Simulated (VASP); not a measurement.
# Hf in VASP: single point with PBEsol+D3(BJ)

Aim: the single point of Hf with PBEsol+D3(BJ).

Everything below comes from runs of VASP 6.6.1. Logs are shortened: lines on timing, memory, paths and dates and some standing lists are left out, and cuts for length are marked.

## Step 1: The cell of the first run

The cell holds a slab with vacuum, 3 atoms: a = 3.240 Å, b = 3.240 Å, c = 25.190 Å, α = 90.00°, β = 90.00°, γ = 120.00°.

## Step 2: Single point, PBEsol+D3(BJ)

INCAR reads:

```
SYSTEM = Hf
PREC = Accurate
ENCUT = 400
EDIFF = 1E-6
ISMEAR = 1
SIGMA = 0.1
LREAL = .FALSE.
LASPH = .TRUE.
NELM = 120
ALGO = Normal
ISIF = 2
LWAVE = .FALSE.
LCHARG = .TRUE.
LDIPOL = .TRUE.
IDIPOL = 3
DIPOL = 0.5 0.5 0.371
GGA = PS
IVDW = 12
LELF = .TRUE.
LVHAR = .TRUE.
LVACPOTAV = .TRUE.
NBANDS = 22
GGA_COMPAT = .FALSE.
NELMDL = -8
```

KPOINTS reads:

```
regular mesh
0
G
  12 12 1
  0 0 0
```

POSCAR reads:

```
Hf
1.0
    3.2404358845      0.0000000000      0.0000000000
   -1.6202179422      2.8062997953      0.0000000000
    0.0000000000      0.0000000000     25.1902564754
Hf
3
Direct
    0.6666666667      0.3333333333      0.2778852215
    0.3333333333      0.6666666667      0.3691671066
    0.6666666667      0.3333333333      0.4655499050
```

Potentials or basis: VASP PAW PBE potentials, release 64 (Hf_pv).

Run with:

```
$ cat potpaw_PBE.64/Hf_pv/POTCAR > POTCAR
$ mpirun -np 1 vasp_std > vasp.out
```

OUTCAR:

```text
SYSTEM = Hf
   PREC = Accurate
   ENCUT = 400
   EDIFF = 1E-6
   ISMEAR = 1
   LREAL = .FALSE.
   LASPH = .TRUE.
   NELM = 120
   ISIF = 2
   GGA = PS
   IVDW = 12
   NELMDL = -8
 IVDW          = 12

 ion  position               nearest neighbor table
   1  0.667  0.333  0.278-   2 2.96   2 2.96   2 2.96
   2  0.333  0.667  0.369-   1 2.96   1 2.96   1 2.96   3 3.07   3 3.07   3 3.07
   3  0.667  0.333  0.466-   2 3.07   2 3.07   2 3.07

  LATTYP: Found a hexagonal cell.
 ALAT       =     3.2404358845
 C/A-ratio  =     7.7737247004

  Lattice vectors:

 A1 = (   3.2404358845,   0.0000000000,   0.0000000000)
 A2 = (  -1.6202179422,   2.8062997953,   0.0000000000)
 A3 = (   0.0000000000,   0.0000000000,  25.1902564754)

Analysis of symmetry for initial positions (statically):
=====================================================================
 Subroutine PRICEL returns:
 Original cell was already a primitive cell.

 Routine SETGRP: Setting up the symmetry group for a
 hexagonal supercell.

 Subroutine GETGRP returns: Found  6 space group operations
 (whereof  6 operations were pure point group operations)
 out of a pool of 24 trial point group operations.

The static configuration has the point symmetry C_3v.

Analysis of symmetry for dynamics (positions and initial velocities):
=====================================================================
 Subroutine PRICEL returns:
 Original cell was already a primitive cell.

 Routine SETGRP: Setting up the symmetry group for a
 hexagonal supercell.

 Subroutine GETGRP returns: Found  6 space group operations
 (whereof  6 operations were pure point group operations)
 out of a pool of 24 trial point group operations.

The dynamic configuration has the point symmetry C_3v.

 Subroutine INISYM returns: Found  6 space group operations
 (whereof  6 operations are pure point group operations),
 and found     1 'primitive' translations

----------------------------------------------------------------------------------------

                                     Primitive cell

  volume of cell :     229.0710

  direct lattice vectors                    reciprocal lattice vectors
     3.240435885  0.000000000  0.000000000     0.308600459  0.178170558  0.000000000
    -1.620217942  2.806299795  0.000000000     0.000000000  0.356341116  0.000000000
     0.000000000  0.000000000 25.190256475     0.000000000  0.000000000  0.039697889

  length of vectors
     3.240435885  3.240435884 25.190256475     0.356341116  0.356341116  0.039697889

  position of ions in fractional coordinates (direct lattice)
     0.666666667  0.333333333  0.277885222
     0.333333333  0.666666667  0.369167107
     0.666666667  0.333333333  0.465549905

  ion indices of the primitive-cell ions
   primitive index   ion index
                 1           1
                 2           2
                 3           3

----------------------------------------------------------------------------------------

 KPOINTS: regular mesh

Automatic generation of k-mesh.
 Grid dimensions read from file:
 generate k-points for:   12   12    1

 Generating k-lattice:

  Cartesian coordinates                     Fractional coordinates (reciprocal lattice)
     0.025716705  0.014847546  0.000000000     0.083333333  0.000000000  0.000000000
     0.000000000  0.029695093  0.000000000     0.000000000  0.083333333  0.000000000
     0.000000000  0.000000000  0.039697889     0.000000000  0.000000000  1.000000000

  Length of vectors
     0.029695093  0.029695093  0.039697889

  Shift w.r.t. Gamma in fractional coordinates (k-lattice)
     0.000000000  0.000000000  0.000000000

 Subroutine IBZKPT returns following result:
 ===========================================

 Found     19 irreducible k-points:

 Following reciprocal coordinates:
            Coordinates               Weight
  0.000000  0.000000  0.000000      1.000000
  0.083333  0.000000  0.000000      6.000000
  0.166667  0.000000  0.000000      6.000000
  0.250000  0.000000  0.000000      6.000000
  0.333333 -0.000000  0.000000      6.000000
  0.416667  0.000000  0.000000      6.000000
[... 11 lines left out ...]
  0.333333  0.250000  0.000000     12.000000
  0.333333  0.333333  0.000000      2.000000
   k-points           NKPTS =     19   k-points in BZ     NKDIM =     19   number of bands    NBANDS=     22
   number of dos      NEDOS =    301   number of ions     NIONS =      3
   total plane-waves  NPLWV =  96768
   dimension x,y,z NGX =    24 NGY =   24 NGZ =  168
   dimension x,y,z NGXF=    48 NGYF=   48 NGZF=  336
   ions per type =               3
   NGX,Y,Z   is equivalent  to a cutoff of  12.31, 12.31, 11.09 a.u.
   NGXF,Y,Z  is equivalent  to a cutoff of  24.63, 24.63, 22.17 a.u.
 SYSTEM =  Hf
   PREC   = accura    normal or accurate (medium, high low for compatibility)
   ISTART =      0    job   : 0-new  1-cont  2-samecut
   ICHARG =      2    charge: 1-file 2-atom 10-const
   ISPIN  =      1    spin polarized calculation?
   LNONCOLLINEAR =      F non collinear calculations
   LSORBIT =      F    spin-orbit coupling
   LASPH  =      T    aspherical Exc in radial PAW
   ENCUT  =  400.0 eV  29.40 Ry    5.42 a.u.   5.28  5.28 41.08*2*pi/ulx,y,z
   NELM   =    120;   NELMIN=  2; NELMDL= -8     # of ELM steps
   EDIFF  = 0.1E-05   stopping-criterion for ELM
   LREAL  =      F    real-space projection
[... 7 lines left out ...]
   TEBEG  =    0.0;   TEEND  =   0.0 temperature during run
   PSTRESS=    0.0 pullay stress
   NELECT =      30.0000    total number of electrons
   NUPDOWN=      -1.0000    fix difference up-down
   EMIN   =  10.00;   EMAX   =-10.00  energy-range for DOS
   EFERMI =   0.00;   METHOD = LEGACY
   ISMEAR =     1;   SIGMA  =   0.10  broadening in eV -4-tet -1-fermi 0-gaus
   EFERMI_NEDOS =   21; number of points for ismear=-14 and -15
   IALGO  =     38    algorithm
   IMIX   =      4    mixing-type and parameters
     AMIX     =   0.40;   BMIX     =  1.00
     AMIX_MAG =   1.60;   BMIX_MAG =  1.00
  volume/ion in A,a.u.               =      76.36       515.28
  Fermi-wavevector in a.u.,A,eV,Ry     =   0.831365  1.571053  9.403915  0.691168
  Thomas-Fermi vector in A             =   1.944240
   LORBIT       =      0    0 simple, 1 ext, 2 COOP (PROOUT), +10 PAW based schemes
   GGA     = PS    functional components
   LHFCALC =     F    Hartree Fock is set to
   AEXX    =    0.0000 exact exchange contribution
   IVDW    =    12    specifies the selected vdW correction
   LEPSILON=     F    determine dielectric tensor
   LRPA    =     F    only Hartree local field effects (RPA)
 non-spin polarized calculation
 Methfessel and Paxton  Order N= 1 SIGMA  =   0.10
  energy-cutoff  :      400.00
  volume of cell :      229.07
 maximum number of plane-waves:      4184
 NGX is ok and might be reduce to    24

 dipolmoment           0.000000      0.000000      0.000480 electrons x Angstroem

 number of electron      30.0000002 magnetization

 dipolmoment           0.000000      0.000000     -0.002366 electrons x Angstroem

 Free energy of the ion-electron system (eV)
  ---------------------------------------------------
  ext. energy  EPLUGINS =         0.00000000
  ---------------------------------------------------
  free energy    TOTEN  =       -29.22912677 eV

  energy without entropy =      -29.22853946  energy(sigma->0) =      -29.22893100

 E-fermi :  -1.4930     XC(G=0):  -4.1270

 val. band max:       -1.5397328039   @ k =   0.3333   0.3333   0.0000
 cond. band min:      -1.4869264145   @ k =   0.0000   0.0000   0.0000
 fundamental gap:      0.0528063894
 Fermi energy:        -1.4930211836

 k-point     1 :       0.0000    0.0000    0.0000
  band No.  band energies     occupation
      1     -32.5792      2.00000
      2     -32.4039      2.00000
      3     -32.0011      2.00000
      4     -32.0011      2.00000
      5     -31.9231      2.00000
      6     -31.9231      2.00000
[... 14 lines left out ...]
     21       0.1795     -0.00000
     22       0.4281     -0.00000

 k-point     2 :       0.0833    0.0000    0.0000
  band No.  band energies     occupation
      1     -32.5677      2.00000
      2     -32.4035      2.00000
      3     -32.0363      2.00000
      4     -32.0094      2.00000
      5     -31.9625      2.00000
      6     -31.9318      2.00000
[... 14 lines left out ...]
     21       0.3398     -0.00000
     22       0.5720      0.00000

 k-point     3 :       0.1667    0.0000    0.0000
  band No.  band energies     occupation
      1     -32.5365      2.00000
      2     -32.4039      2.00000
      3     -32.1304      2.00000
      4     -32.0636      2.00000
      5     -32.0319      2.00000
      6     -31.9554      2.00000
[... 14 lines left out ...]
     21       0.6038      0.00000
     22       0.8073      0.00000

 k-point     4 :       0.2500    0.0000    0.0000
  band No.  band energies     occupation
      1     -32.4961      2.00000
      2     -32.4094      2.00000
      3     -32.2524      2.00000
      4     -32.1919      2.00000
      5     -32.0625      2.00000
      6     -31.9873      2.00000
[... 14 lines left out ...]
     21       0.8071      0.00000
     22       1.1780      0.00000

 k-point     5 :       0.3333   -0.0000    0.0000
  band No.  band energies     occupation
      1     -32.4704      2.00000
      2     -32.4312      2.00000
      3     -32.3502      2.00000
      4     -32.3086      2.00000
      5     -32.0929      2.00000
      6     -32.0189      2.00000
[... 14 lines left out ...]
     21       1.3281      0.00000
     22       1.4593      0.00000

 k-point     6 :       0.4167    0.0000    0.0000
  band No.  band energies     occupation
      1     -32.5005      2.00000
      2     -32.4671      2.00000
      3     -32.3982      2.00000
      4     -32.3484      2.00000
      5     -32.1152      2.00000
      6     -32.0417      2.00000
[... 14 lines left out ...]
     21       1.7707      0.00000
     22       1.9175      0.00000

 k-point     7 :       0.5000    0.0000    0.0000
  band No.  band energies     occupation
      1     -32.5264      2.00000
      2     -32.4826      2.00000
      3     -32.4175      2.00000
      4     -32.3442      2.00000
      5     -32.1233      2.00000
      6     -32.0501      2.00000
[... 199 lines left out ...]
      6     -32.1266      2.00000
[... 14 lines left out ...]
     21       1.7749      0.00000
     22       2.0788      0.00000

 k-point    16 :       0.4167    0.1667    0.0000
  band No.  band energies     occupation
      1     -32.4823      2.00000
      2     -32.4567      2.00000
      3     -32.3964      2.00000
      4     -32.3325      2.00000
      5     -32.2027      2.00000
      6     -32.1409      2.00000
[... 14 lines left out ...]
     21       2.0586      0.00000
     22       2.3971      0.00000

 k-point    17 :       0.2500    0.2500    0.0000
  band No.  band energies     occupation
      1     -32.4470      2.00000
      2     -32.4322      2.00000
      3     -32.3685      2.00000
      4     -32.3242      2.00000
      5     -32.2177      2.00000
      6     -32.1613      2.00000
[... 14 lines left out ...]
     21       1.6837      0.00000
     22       1.8952      0.00000

 k-point    18 :       0.3333    0.2500    0.0000
  band No.  band energies     occupation
      1     -32.4418      2.00000
      2     -32.4342      2.00000
      3     -32.3674      2.00000
      4     -32.3232      2.00000
      5     -32.2670      2.00000
      6     -32.2143      2.00000
[... 14 lines left out ...]
     21       2.1191      0.00000
     22       2.3098      0.00000

 k-point    19 :       0.3333    0.3333    0.0000
  band No.  band energies     occupation
      1     -32.4365      2.00000
      2     -32.3942      2.00000
      3     -32.3538      2.00000
      4     -32.3193      2.00000
      5     -32.2969      2.00000
      6     -32.2821      2.00000
[... 14 lines left out ...]
     21       2.2358      0.00000
     22       2.4737      0.00000

------------------------ aborting loop because EDIFF is reached ----------------------------------------

 Edisp (eV)   -0.91902

 E8    (eV) :    -0.7109

  FORCE on cell =-STRESS in cart. coord.  units (eV):
  Direction    XX          YY          ZZ          XY          YZ          ZX
  --------------------------------------------------------------------------------------
  -------------------------------------------------------------------------------------
  Total      -5.19369    -5.19369    -0.40302    -0.00000     0.00000     0.00000
  in kB     -36.32591   -36.32591    -2.81884    -0.00000     0.00000     0.00000
  external pressure =      -25.16 kB  Pullay stress =        0.00 kB

 VOLUME and BASIS-vectors are now :
 -----------------------------------------------------------------------------
  energy-cutoff  :      400.00
  volume of cell :      229.07
      direct lattice vectors                 reciprocal lattice vectors
     3.240435885  0.000000000  0.000000000     0.308600459  0.178170558  0.000000000
    -1.620217942  2.806299795  0.000000000     0.000000000  0.356341116  0.000000000
     0.000000000  0.000000000 25.190256475     0.000000000  0.000000000  0.039697889

 POSITION                                       TOTAL-FORCE (eV/Angst)
 -----------------------------------------------------------------------------------
      1.62022      0.93543      7.00000        -0.000000     -0.000000     -0.218537
     -0.00000      1.87087      9.29941         0.000000     -0.000000      0.575676
      1.62022      0.93543     11.72732        -0.000000      0.000000     -0.357139
 -----------------------------------------------------------------------------------
    total drift:                               -0.000000      0.000000      0.000174

  FREE ENERGIE OF THE ION-ELECTRON SYSTEM (eV)
  ---------------------------------------------------
  free  energy   TOTEN  =       -30.1481488590 eV

  energy  without entropy=      -30.1475615457  energy(sigma->0) =      -30.14795309

 vacuum level on the upper side and lower side of the slab         2.709         2.757
```

Run time: 2.6 min. Hardware: 1 thread of Intel Xeon 8481C, shared host; peak memory 0.32 GiB.

Results:

```
Free energy                : -30.1481 eV
Largest force              : 0.576 eV/Å
Band gap on the k mesh     : zero (bands 15 and 16 overlap by 1.30 eV)
Dispersion energy per atom : -0.306 eV
```

Forces on the atoms (eV/Å):
```
Hf   0.000  0.000 -0.219
Hf   0.000  0.000  0.576
Hf   0.000  0.000 -0.357
```

Caveat: the PAW data sets were made with another functional, which shifts forces and pressure a little; spin-orbit coupling is left out, which moves the levels of the heavy elements.

The gap in the log of VASP goes by the Fermi energy; the results here count the filled bands.